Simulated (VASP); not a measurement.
Input of a VASP 6.6.1 run:

File INCAR:

```
SYSTEM = SiCCl2
ALGO     = Normal         ! electronic algorithm
DIPOL    = 0.5 0.5 0.501
EDIFF    = 1E-6           ! SCF threshold, eV
ENCUT    = 520            ! plane-wave cutoff, eV
GGA      = PE             ! functional
IDIPOL   = 3            
ISIF     = 2              ! what is computed and relaxed
ISMEAR   = 0              ! smearing method
IVDW     = 12             ! dispersion correction
LASPH    = .True.         ! aspherical terms in the spheres
LCHARG   = .False.        ! write CHGCAR
LDIPOL   = .True.       
LREAL    = .False.        ! projectors in reciprocal space
LWAVE    = .False.        ! write WAVECAR
NBANDS   = 32             ! bands
NELM     = 100            ! most SCF steps
PREC     = Accurate       ! precision mode
SIGMA    = 0.02           ! smearing width, eV
```

File KPOINTS:

```
k-points
0
Gamma
  9 9 1
  0 0 0
```

POSCAR

```
SiCCl2
1.0
    3.2496470446      0.0000000000      0.0000000000
   -1.6248235223      2.8142768940      0.0000000000
    0.0000000000      0.0000000000     50.2779804928
C Si Cl
2 2 4
Direct
    0.3333333333      0.6666666667      0.4338045264
    0.0000000000      0.0000000000      0.5812413330
    0.6666666667      0.3333333333      0.4229383645
    0.6666666667      0.3333333333      0.5703660211
    0.3333333333      0.6666666667      0.4702239940
    0.6666666667      0.3333333333      0.3823491929
    0.0000000000      0.0000000000      0.6176549721
    0.6666666667      0.3333333333      0.5297770843
```

Potentials or basis: VASP PAW PBE potentials, release 64 (C, Si, Cl).

Launch:

```sh
$ cat potpaw_PBE.64/C/POTCAR potpaw_PBE.64/Si/POTCAR potpaw_PBE.64/Cl/POTCAR > POTCAR
$ mpirun -np 1 vasp_std > vasp.out
```

(1) Estimate the band gap on the k mesh.

(2) Predict the largest force.

(3) Predict the dispersion energy per atom.

Results:

(1) 2.05 eV.

(2) 0.090 eV/Å.

(3) -0.208 eV.

Run time: the PBE+D3(BJ) single point behind this (8 atoms in its input) took 4.5 min on one MPI rank of AMD EPYC 9R45 (Zen 5). The host was shared with other jobs, which can slow a run.
